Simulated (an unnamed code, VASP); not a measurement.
# WS2: VASP beside the unnamed code

INCAR

```
SYSTEM = WS2
  ALGO = Normal
  EDIFF = 1E-6
  EDIFFG = -0.008
  ENCUT = 520
  GGA = PS
  IBRION = 2
  ISIF = 2
  ISMEAR = 0
  LASPH = .True.
  LCHARG = .False.
  LREAL = .False.
  LWAVE = .False.
  NELM = 100
  NSW = 60
  PREC = Accurate
  SIGMA = 0.02
```

KPOINTS

```
k-points
0
Gamma
  12 12 2
  0 0 0
```

The input POSCAR:

```
WS2
1.0
    3.1460836903      0.0000000000      0.0000000000
   -1.5730418452      2.7245883983      0.0000000000
    0.0000000000      0.0000000000     11.9423297481
W S
2 4
Direct
    0.3333333333      0.6666666667      0.2500000000
    0.6666666667      0.3333333333      0.7500000000
    0.3333333333      0.6666666667      0.6216775634
    0.6666666667      0.3333333333      0.1216775634
    0.3333333333      0.6666666667      0.8783224366
    0.6666666667      0.3333333333      0.3783224366
```

Input for the unnamed code:

```yaml
crystal:
  lattice:
    - [3.1460836903, 0.0, 0.0]
    - [-1.5730418452, 2.7245883983, 0.0]
    - [0.0, 0.0, 11.9423297481]
  atoms:
    - { symbol: W, position: [0.3333333333, 0.6666666667, 0.25] }
    - { symbol: W, position: [0.6666666667, 0.3333333333, 0.75] }
    - { symbol: S, position: [0.3333333333, 0.6666666667, 0.6216775634] }
    - { symbol: S, position: [0.6666666667, 0.3333333333, 0.1216775634] }
    - { symbol: S, position: [0.3333333333, 0.6666666667, 0.8783224366] }
    - { symbol: S, position: [0.6666666667, 0.3333333333, 0.3783224366] }
basis:
  ecutwfc: 420
kpoints:
  mp_grid: { grid: [12, 12, 2] }
hamiltonian:
  xc: pbesol
scf:
  occupations: { method: gaussian, width: 0.02 }
output:
  forces: true
  stress: true
  eigenvalues: true
relax:
  adjacent_minimum: "off"
  f_tol: 0.008
  max_steps: 40
```

Change from the starting cell: strain along c alone, the other axes held, atoms relaxed: -6.0 %.

Alike in both runs: task relaxation of the atoms; functional PBEsol; k mesh 12 × 12 × 2; occupations gaussian, width 0.02 eV; no spin polarisation.

|  | VASP | unnamed code |
| --- | --- | --- |
| version | VASP 6.6.1 | unnamed code |
| potentials or method | VASP PAW PBE potentials, release 64 (W_sv, S) | scalar-relativistic, plane waves, PAW |
| plane-wave cutoff (eV) | 520 | 420 |
| valence electrons in the cell | 52 | 52 |

```tsv
	VASP	unnamed code	unnamed code less VASP
gap on the k mesh at the Fermi level, each at its own relaxed structure (eV)	0.78	0.76	-0.019
```

VASP's potentials were made for PBE, not for PBEsol. The unnamed code's warnings: stress scf threshold loose.

Spin-orbit coupling is off throughout.

Run times:

|  | VASP | unnamed code |
| --- | --- | --- |
| wall time | not given | 23 s |
| run on | 1 core | 1 thread |
| processor | Intel Xeon Platinum 8488C (Sapphire Rapids) | Intel Xeon at 2.7 GHz |
| launch command | `mpirun -np 1 vasp_std > vasp.out` | `dft run input.yaml --threads 1 --pin off --max-ram 2560MiB --backend cpu --events-out ev --progress --plain --runs-dir out` |

Each run was timed once on a shared host, so it is rough. The unnamed code's time covers its whole relaxation, of 4 steps. The unnamed code was a development build.
